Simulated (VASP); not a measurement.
Wanted: the native input for a VASP 6.6.1 run.

| Quantity | Value |
| --- | --- |
| Task | single point |
| Functional | PBE |
| Potentials or basis | VASP PAW PBE potentials, release 64 (Na_pv, Cl) |
| Cutoff | 500 eV |
| k mesh | 6 × 6 × 6 |
| Occupations | gaussian, width 0.02 eV |
| Spin | no spin polarisation |
| Dipole correction | no |
| Further INCAR settings | ALGO = Normal; EDIFF = 1e-06; NBANDS = 14 |

The structure of NaCl lies in POSCAR:

```
NaCl
1.0
    0.0000000000      3.0318375288      3.0318375288
    3.0318375288      0.0000000000      3.0318375288
    3.0318375288      3.0318375288      0.0000000000
Na Cl
1 1
Direct
    0.0000000000      0.0000000000      0.0000000000
    0.5000000000      0.5000000000      0.5000000000
```

This cell differs from its parent crystal: Cs replaced by Na, lengths x 0.865, strained.

These files were run (other wordings do the same):

INCAR

```
SYSTEM = NaCl
ALGO = Normal
EDIFF = 1E-6
ENCUT = 500
GGA = PE
GGA_COMPAT = .False.
ISIF = 2
ISMEAR = 0
LASPH = .True.
LCHARG = .False.
LREAL = .False.
LWAVE = .False.
NBANDS = 14
NELM = 120
PREC = Accurate
SIGMA = 0.02
```

KPOINTS

```
k-points
0
Gamma
  6 6 6
  0 0 0
```

Potentials or basis: VASP PAW PBE potentials, release 64 (Na_pv, Cl).

Run with:

```console
$ cat potpaw_PBE.64/Na_pv/POTCAR potpaw_PBE.64/Cl/POTCAR > POTCAR
$ mpirun -np 1 vasp_std > vasp.out
```

It gave:

```yaml
Pressure: -2.9 GPa
Band_gap_on_the_k_mesh: 4.38 eV
```

Caveat: the cell differs from its parent crystal (Cs replaced by Na, lengths x 0.865, strained).

Wall time 20 s on 1 thread of Intel Xeon 8259CL, with other jobs on the host, peak memory 0.14 GiB.
